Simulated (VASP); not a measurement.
A run of VASP 6.6.1 is set up as follows.

Contents of INCAR:

```
PREC = Accurate
ENCUT = 520
EDIFF = 1E-6
ISMEAR = 0
SIGMA = 0.01
LREAL = False
LASPH = True
NELM = 150
ALGO = Normal
ISIF = 2
LWAVE = False
LCHARG = False
MAGMOM = 0 0 0 0 0 0
LORBIT = 11
LSORBIT = True
GGA_COMPAT = False
LORBMOM = True
GGA = PS
NBANDS = 28
```

KPOINTS

```
Automatic mesh
0
Gamma
  6 6 6
```

Contents of POSCAR:

```
BaTe
1.0
    0.0000000000      3.4887307924      3.4887307924
    3.4887307924      0.0000000000      3.4887307924
    3.4887307924      3.4887307924      0.0000000000
Ba Te
1 1
Direct
    0.0000000000      0.0000000000      0.0000000000
    0.5000000000      0.5000000000      0.5000000000
```

Potentials or basis: VASP PAW PBE potentials, release 64 (Ba_sv, Te).

Run with:

```sh
$ cat potpaw_PBE.64/Ba_sv/POTCAR potpaw_PBE.64/Te/POTCAR > POTCAR
$ mpirun -np 1 vasp_ncl > vasp.out
```

Question: What does it give for the pressure?

Answer: -0.1 GPa.

Question: Estimate the net moment.

Answer: 0.00 μB per cell.

Moments on the atoms (μB; x, y, z):
```
Ba  0.00 0.00 0.00
Te  0.00 0.00 0.00
```

Caveat: the PAW data sets were made with another functional, which shifts forces and pressure a little.

Cost: the PBEsol single point with spin-orbit coupling behind this (2 atoms in its input) took 62 s of wall time on one MPI rank of Intel Xeon 6975P-C (Granite Rapids). The host was shared, so the time is rough.
